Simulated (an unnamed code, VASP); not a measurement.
## Two plane-wave programs on SiC

Contents of INCAR:

```
SYSTEM = SiC
PREC     = Accurate       ! precision mode
ENCUT    = 600            ! plane-wave cutoff, eV
EDIFF    = 1E-7           ! SCF threshold, eV
ISMEAR   = 0              ! smearing method
SIGMA    = 0.02           ! smearing width, eV
LREAL    = .FALSE.        ! projectors in reciprocal space
LASPH    = .TRUE.         ! aspherical terms in the spheres
NELM     = 120            ! most SCF steps
ALGO     = Normal         ! electronic algorithm
ISIF     = 3              ! what is computed and relaxed
LWAVE    = .FALSE.        ! write WAVECAR
LCHARG   = .FALSE.        ! write CHGCAR
IBRION   = 2              ! ionic algorithm
NSW      = 100            ! ionic steps
EDIFFG   = -0.002         ! ionic threshold
GGA_COMPAT= .FALSE.      
NELMIN   = 4
```

File KPOINTS:

```
regular mesh
0
G
  10 10 10
  0 0 0
```

POSCAR

```
SiC
1.0
    0.0000000000      2.1800000000      2.1800000000
    2.1800000000      0.0000000000      2.1800000000
    2.1800000000      2.1800000000      0.0000000000
Si C
1 1
Direct
    0.0000000000      0.0000000000      0.0000000000
    0.2500000000      0.2500000000      0.2500000000
```

Input for the unnamed code:

```yaml
crystal:
  lattice:
    - [0.0, 2.18, 2.18]
    - [2.18, 0.0, 2.18]
    - [2.18, 2.18, 0.0]
  atoms:
    - { symbol: Si, position: [0.0, 0.0, 0.0] }
    - { symbol: C, position: [0.25, 0.25, 0.25] }
basis:
  ecutwfc: 420
kpoints:
  mp_grid: { grid: [10, 10, 10] }
hamiltonian:
  xc: lda
  pseudopotentials: { kind: paw, paw: { folder: soft_1 } }
scf:
  occupations: { method: gaussian, width: 0.02 }
output:
  forces: true
  stress: true
  eigenvalues: true
relax:
  adjacent_minimum: "off"
  f_tol: 0.002
  max_steps: 80
  cell: { stress_tol: 0.02 }
```

Alike in both runs: task relaxation of cell and atoms; functional LDA; k mesh 10 × 10 × 10; occupations gaussian, width 0.02 eV; no spin polarisation.

|  | VASP | unnamed code |
| --- | --- | --- |
| version | VASP 6.6.1 | unnamed code |
| potentials or method | VASP PAW LDA potentials, release 64 (Si, C), cutoff 600 eV | scalar-relativistic, plane waves, PAW |
| valence electrons in the cell | 8 | 8 |

```tsv
	VASP	unnamed code	unnamed code less VASP
gap on the k mesh at the Fermi level, each at its own relaxed structure (eV)	1.29	1.30	+0.011
relaxed volume (Å³/atom)	10.15	10.14	-0.011
relaxed cell length with the largest relative difference (Å)	3.062	3.061	-0.0011
```

LDA's correlation is that of Perdew and Zunger in VASP and of Perdew and Wang (1992) in the unnamed code.

Cost of the runs:

|  | unnamed code | VASP |
| --- | --- | --- |
| wall time | 3 s | not given |
| run on | 2 threads | 1 core |
| processor | AMD EPYC 7R13 (Zen 3) | Intel Xeon 6975P-C |
| launch command | `dft run input.yaml --threads 2 --pin off --max-ram 32768MiB --backend cpu --events-out ev --progress --plain --runs-dir out` | `mpirun -np 1 vasp_std > vasp.out` |

Each run was timed once on a shared host, so it is rough. The unnamed code's time covers its whole relaxation, of 7 steps. The unnamed code was a development build. These times show the scale of the cost.
